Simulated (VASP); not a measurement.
# C (Cmc2_1) in VASP: further runs

The runs below take C through single point, relaxation of cell and atoms, with PBE.

All numbers are computed with VASP 6.6.1; they aren't measurements. Logs are shortened: lines on timing, memory, paths and dates and some standing lists are left out, and cuts for length are marked.

## (1) The cell of the first run

The structure is orthorhombic, space group Cmc2_1 (No. 36). The conventional cell has a = 2.436 Å, b = 4.295 Å, c = 12.027 Å, α = 90.00°, β = 90.00°, γ = 90.00°. C (site symmetry m) has 1 C at 1.10 Å within 1.5 Å. C (site symmetry m) has 1 C at 1.10 Å within 1.5 Å.

## (2) Single point, PBE

Contents of INCAR:

```
SYSTEM = C
ALGO = Normal
EDIFF = 1E-6
ENCUT = 520
GGA = PE
ISIF = 2
ISMEAR = 0
LASPH = .TRUE.
LCHARG = .FALSE.
LREAL = .FALSE.
LWAVE = .FALSE.
NBANDS = 16
NELM = 60
PREC = Accurate
SIGMA = 0.1
```

Contents of KPOINTS:

```
k-points
0
G
  8 8 2
  0 0 0
```

Contents of POSCAR:

```
C
1.0
    1.2178821200     -2.1472972500      0.0000000000
    1.2178821200      2.1472972500      0.0000000000
    0.0000000000      0.0000000000     12.0268275300
C
4
Direct
    0.9546092200      0.0453907800      0.7644568200
    0.0453907800      0.9546092200      0.2644568200
    0.7109705400      0.2890294600      0.7355431800
    0.2890294600      0.7109705400      0.2355431800
```

Potentials or basis: VASP PAW PBE potentials, release 64 (C).

The run is started by

```console
$ cat potpaw_PBE.64/C/POTCAR > POTCAR
$ mpirun -np 1 vasp_std > vasp.out
```

OUTCAR:

```text
SYSTEM = C
   EDIFF = 1E-6
   ENCUT = 520
   GGA = PE
   ISIF = 2
   ISMEAR = 0
   LASPH = .TRUE.
   LREAL = .FALSE.
   NELM = 60
   PREC = Accurate

 ion  position               nearest neighbor table
   1  0.955  0.045  0.764-   3 1.10   3 1.68   3 1.68
   2  0.045  0.955  0.264-   4 1.10   4 1.68   4 1.68
   3  0.711  0.289  0.736-   1 1.10   1 1.68   1 1.68
   4  0.289  0.711  0.236-   2 1.10   2 1.68   2 1.68

  LATTYP: Found a base centered orthorhombic cell.
 ALAT       =     2.4357642400
 B/A-ratio  =     1.7631404672
 C/A-ratio  =     4.9375991865

  Lattice vectors:

 A1 = (   1.2178821200,  -2.1472972500,   0.0000000000)
 A2 = (   1.2178821200,   2.1472972500,   0.0000000000)
 A3 = (   0.0000000000,   0.0000000000,  12.0268275300)

Analysis of symmetry for initial positions (statically):
=====================================================================
 Subroutine PRICEL returns:
 Original cell was already a primitive cell.

 Routine SETGRP: Setting up the symmetry group for a
 base centered orthorhombic supercell.

 Subroutine GETGRP returns: Found  4 space group operations
 (whereof  2 operations were pure point group operations)
 out of a pool of  8 trial point group operations.

The static configuration has the point symmetry C_1h.
 The point group associated with its full space group is C_2v.

Analysis of symmetry for dynamics (positions and initial velocities):
=====================================================================
 Subroutine PRICEL returns:
 Original cell was already a primitive cell.

 Routine SETGRP: Setting up the symmetry group for a
 base centered orthorhombic supercell.

 Subroutine GETGRP returns: Found  4 space group operations
 (whereof  2 operations were pure point group operations)
 out of a pool of  8 trial point group operations.

The dynamic configuration has the point symmetry C_1h.
 The point group associated with its full space group is C_2v.

 Subroutine INISYM returns: Found  4 space group operations
 (whereof  2 operations are pure point group operations),
 and found     1 'primitive' translations

----------------------------------------------------------------------------------------

                                     Primitive cell

  volume of cell :      62.9040

  direct lattice vectors                    reciprocal lattice vectors
     1.217882120 -2.147297250  0.000000000     0.410548765 -0.232850855  0.000000000
     1.217882120  2.147297250  0.000000000     0.410548765  0.232850855  0.000000000
     0.000000000  0.000000000 12.026827530     0.000000000  0.000000000  0.083147447

  length of vectors
     2.468627622  2.468627622 12.026827530     0.471984967  0.471984967  0.083147447

  position of ions in fractional coordinates (direct lattice)
     0.954609220  0.045390780  0.764456820
     0.045390780  0.954609220  0.264456820
     0.710970540  0.289029460  0.735543180
     0.289029460  0.710970540  0.235543180

  ion indices of the primitive-cell ions
   primitive index   ion index
                 1           1
                 2           2
                 3           3
                 4           4

----------------------------------------------------------------------------------------

 KPOINTS: k-points

Automatic generation of k-mesh.
 Grid dimensions read from file:
 generate k-points for:    8    8    2

 Generating k-lattice:

  Cartesian coordinates                     Fractional coordinates (reciprocal lattice)
     0.051318596 -0.029106357  0.000000000     0.125000000  0.000000000  0.000000000
     0.051318596  0.029106357  0.000000000     0.000000000  0.125000000  0.000000000
     0.000000000  0.000000000  0.041573723     0.000000000  0.000000000  0.500000000

  Length of vectors
     0.058998121  0.058998121  0.041573723

  Shift w.r.t. Gamma in fractional coordinates (k-lattice)
     0.000000000  0.000000000  0.000000000

 Subroutine IBZKPT returns following result:
 ===========================================

 Found     42 irreducible k-points:

 Following reciprocal coordinates:
            Coordinates               Weight
  0.000000  0.000000  0.000000      1.000000
  0.125000 -0.000000  0.000000      4.000000
  0.250000 -0.000000  0.000000      4.000000
  0.375000  0.000000  0.000000      4.000000
  0.500000 -0.000000  0.000000      2.000000
  0.125000  0.125000  0.000000      2.000000
[... 16 lines left out ...]
  0.125000 -0.000000  0.500000      4.000000
  0.250000 -0.000000  0.500000      4.000000
 [... further k-points ...]
   k-points           NKPTS =     42   k-points in BZ     NKDIM =     42   number of bands    NBANDS=     16
   number of dos      NEDOS =    301   number of ions     NIONS =      4
   total plane-waves  NPLWV =  29160
   dimension x,y,z NGX =    18 NGY =   18 NGZ =   90
   dimension x,y,z NGXF=    36 NGYF=   36 NGZF=  180
   ions per type =               4
   NGX,Y,Z   is equivalent  to a cutoff of  12.12, 12.12, 12.44 a.u.
   NGXF,Y,Z  is equivalent  to a cutoff of  24.24, 24.24, 24.88 a.u.
 SYSTEM =  C
   PREC   = accura    normal or accurate (medium, high low for compatibility)
   ISTART =      0    job   : 0-new  1-cont  2-samecut
   ICHARG =      2    charge: 1-file 2-atom 10-const
   ISPIN  =      1    spin polarized calculation?
   LNONCOLLINEAR =      F non collinear calculations
   LSORBIT =      F    spin-orbit coupling
   LASPH  =      T    aspherical Exc in radial PAW
   ENCUT  =  520.0 eV  38.22 Ry    6.18 a.u.   4.59  4.59 22.36*2*pi/ulx,y,z
   NELM   =     60;   NELMIN=  2; NELMDL= -5     # of ELM steps
   EDIFF  = 0.1E-05   stopping-criterion for ELM
   LREAL  =      F    real-space projection
   EDIFFG = 0.1E-04   stopping-criterion for IOM
   NSW    =      0    number of steps for IOM
   IBRION =     -1    ionic relax: 0-MD 1-quasi-New 2-CG
   NFREE  =      0    steps in history (QN), initial steepest desc. (CG)
   ISIF   =      2    stress and relaxation
   ISYM   =      2    0-nonsym 1-usesym 2-fastsym
   POTIM  = 0.5000    time-step for ionic-motion
   TEBEG  =    0.0;   TEEND  =   0.0 temperature during run
   PSTRESS=    0.0 pullay stress
   NELECT =      16.0000    total number of electrons
   NUPDOWN=      -1.0000    fix difference up-down
   EMIN   =  10.00;   EMAX   =-10.00  energy-range for DOS
   EFERMI =   0.00;   METHOD = LEGACY
   ISMEAR =     0;   SIGMA  =   0.10  broadening in eV -4-tet -1-fermi 0-gaus
   EFERMI_NEDOS =   21; number of points for ismear=-14 and -15
   IALGO  =     38    algorithm
   IMIX   =      4    mixing-type and parameters
     AMIX     =   0.40;   BMIX     =  1.00
     AMIX_MAG =   1.60;   BMIX_MAG =  1.00
  volume/ion in A,a.u.               =      15.73       106.12
  Fermi-wavevector in a.u.,A,eV,Ry     =   1.037262  1.960142 14.638691  1.075913
  Thomas-Fermi vector in A             =   2.171692
   LORBIT       =      0    0 simple, 1 ext, 2 COOP (PROOUT), +10 PAW based schemes
   GGA     = PE    functional components
   LHFCALC =     F    Hartree Fock is set to
   AEXX    =    0.0000 exact exchange contribution
   IVDW    =     0    specifies the selected vdW correction
   LEPSILON=     F    determine dielectric tensor
   LRPA    =     F    only Hartree local field effects (RPA)
 non-spin polarized calculation
 Gauss-broadening in eV      SIGMA  =   0.10
  energy-cutoff  :      520.00
  volume of cell :       62.90
 maximum number of plane-waves:      1720
   NGX =  9   NGY =  9   NGZ = 45

 number of electron      16.0000000 magnetization

 Free energy of the ion-electron system (eV)
  ---------------------------------------------------
  ext. energy  EPLUGINS =         0.00000000
  ---------------------------------------------------
  free energy    TOTEN  =       -26.40730455 eV

  energy without entropy =      -26.39900825  energy(sigma->0) =      -26.40315640

 E-fermi :   1.2297     XC(G=0):  -6.8289

 val. band max:        1.1625881480   @ k =   0.1250  -0.0000   0.0000
 cond. band min:       1.2956434471   @ k =   0.5000   0.3750   0.0000
 fundamental gap:      0.1330552991
 Fermi energy:         1.2296744782

 k-point     1 :       0.0000    0.0000    0.0000
  band No.  band energies     occupation
      1     -18.7360      2.00000
      2     -18.7355      2.00000
      3      -6.9938      2.00000
      4      -6.9613      2.00000
      5      -5.1740      2.00000
      6      -5.1703      2.00000
[... 8 lines left out ...]
     15       9.1238      0.00000
     16       9.3549      0.00000

 k-point     2 :       0.1250   -0.0000    0.0000
  band No.  band energies     occupation
      1     -18.3835      2.00000
      2     -18.3830      2.00000
      3      -6.6461      2.00000
      4      -6.6171      2.00000
      5      -5.6603      2.00000
      6      -5.6559      2.00000
[... 8 lines left out ...]
     15       9.0979      0.00000
     16      11.1090      0.00000

 k-point     3 :       0.2500   -0.0000    0.0000
  band No.  band energies     occupation
      1     -17.3593      2.00000
      2     -17.3589      2.00000
      3      -7.2303      2.00000
      4      -7.2290      2.00000
      5      -5.4007      2.00000
      6      -5.3752      2.00000
[... 8 lines left out ...]
     15       9.6308      0.00000
     16      11.8499      0.00000

 k-point     4 :       0.3750    0.0000    0.0000
  band No.  band energies     occupation
      1     -15.8391      2.00000
      2     -15.8388      2.00000
      3      -9.2677      2.00000
      4      -9.2674      2.00000
      5      -3.8924      2.00000
      6      -3.8762      2.00000
[... 8 lines left out ...]
     15      10.3836      0.00000
     16      13.2728      0.00000
[... 324 lines left out ...]
 k-point    22 :       0.0000    0.0000    0.5000
  band No.  band energies     occupation
      1     -18.7358      2.00000
      2     -18.7358      2.00000
      3      -6.9777      2.00000
      4      -6.9777      2.00000
      5      -5.1722      2.00000
      6      -5.1722      2.00000
[... 8 lines left out ...]
     15       9.3335      0.00000
     16       9.3335      0.00000

 k-point    23 :       0.1250   -0.0000    0.5000
  band No.  band energies     occupation
      1     -18.3833      2.00000
      2     -18.3833      2.00000
      3      -6.6317      2.00000
      4      -6.6317      2.00000
      5      -5.6581      2.00000
      6      -5.6581      2.00000
[... 8 lines left out ...]
     15      10.3536      0.00000
     16      10.3536      0.00000

 k-point    24 :       0.2500   -0.0000    0.5000
  band No.  band energies     occupation
      1     -17.3592      2.00000
      2     -17.3592      2.00000
      3      -7.2297      2.00000
      4      -7.2297      2.00000
      5      -5.3880      2.00000
      6      -5.3880      2.00000
[... 8 lines left out ...]
     15      10.6336      0.00000
     16      10.6336      0.00000

 [... further k-points ...]
[... 5 lines left out ...]
  --------------------------------------------------------------------------------------
  -------------------------------------------------------------------------------------
  Total        5.4350974     40.2791752      1.0437177      0.0000000      0.0000000      0.0000000
  in kB      138.4329299   1025.9179999     26.5836809      0.0000000      0.0000000      0.0000000
  external PRESSURE =     396.9782035 kB  Pullay stress =       0.0000000 kB

 VOLUME and BASIS-vectors are now :
 -----------------------------------------------------------------------------
  energy-cutoff  :      520.00
  volume of cell :       62.90
      direct lattice vectors                 reciprocal lattice vectors
     1.217882120 -2.147297250  0.000000000     0.410548765 -0.232850855  0.000000000
     1.217882120  2.147297250  0.000000000     0.410548765  0.232850855  0.000000000
     0.000000000  0.000000000 12.026827530     0.000000000  0.000000000  0.083147447

 POSITION                                       TOTAL-FORCE (eV/Angst)
 -----------------------------------------------------------------------------------
      1.21788     -1.95236      9.19399         0.000000    -28.423428      1.570389
      1.21788      1.95236      3.18058         0.000000     28.423428      1.570389
      1.21788     -0.90603      8.84625         0.000000     28.423435     -1.570389
      1.21788      0.90603      2.83284         0.000000    -28.423435     -1.570389
 -----------------------------------------------------------------------------------
    total drift:                               -0.000000     -0.000000      0.000027

  FREE ENERGIE OF THE ION-ELECTRON SYSTEM (eV)
  ---------------------------------------------------
  free  energy   TOTEN  =       -26.4073045504 eV

  energy  without entropy=      -26.3990082531  energy(sigma->0) =      -26.40315640
```

It took 59 s on 1 thread of AMD EPYC 7R13, shared host; peak memory 0.17 GiB.

Results:

```
Free energy            : -26.4073 eV
Pressure               : 39.7 GPa
Largest force          : 28.467 eV/Å
Band gap on the k mesh : zero (bands 8 and 9 overlap by 2.44 eV)
```

Forces in eV/Å, atoms in the order of the input:
```
C     0.000 -28.423   1.570
C     0.000  28.423   1.570
C     0.000  28.423  -1.570
C     0.000 -28.423  -1.570
```

Levels at points of the mesh, in eV from the Fermi level:
| k point | band 6 | band 7 | band 8 | band 9 | band 10 | band 11 |
| --- | --- | --- | --- | --- | --- | --- |
| (0.00, 0.00, 0.00) | -6.40 | 1.59 | 1.65 | 1.65 | 3.31 | 3.31 |
| (0.50, 0.00, 0.00) | -5.64 | -4.20 | -4.20 | 2.47 | 2.50 | 2.75 |
| (0.50, 0.50, 0.00) | -4.69 | -2.90 | -2.90 | -0.79 | -0.77 | 9.02 |
| (0.00, 0.00, 0.50) | -6.40 | 1.65 | 1.65 | 2.07 | 2.07 | 3.31 |
| (0.50, 0.00, 0.50) | -5.64 | -4.20 | -4.20 | 2.49 | 2.49 | 2.75 |
| (0.50, 0.50, 0.50) | -4.69 | -2.90 | -2.90 | -0.78 | -0.78 | 9.04 |

Caveat: the k points lie up to 0.37 Å⁻¹ apart, too coarse for converged energies and pressures of a metal; this functional lacks dispersion, which binds layers or chains, so the pressure and a relaxed spacing across them are unreliable; forces of over 1 eV/Å act on the atoms, so gaps and moduli don't describe the material at rest.

[end of part 1 of 2]

The gap in the log of VASP goes by the Fermi energy; the results here count the filled bands.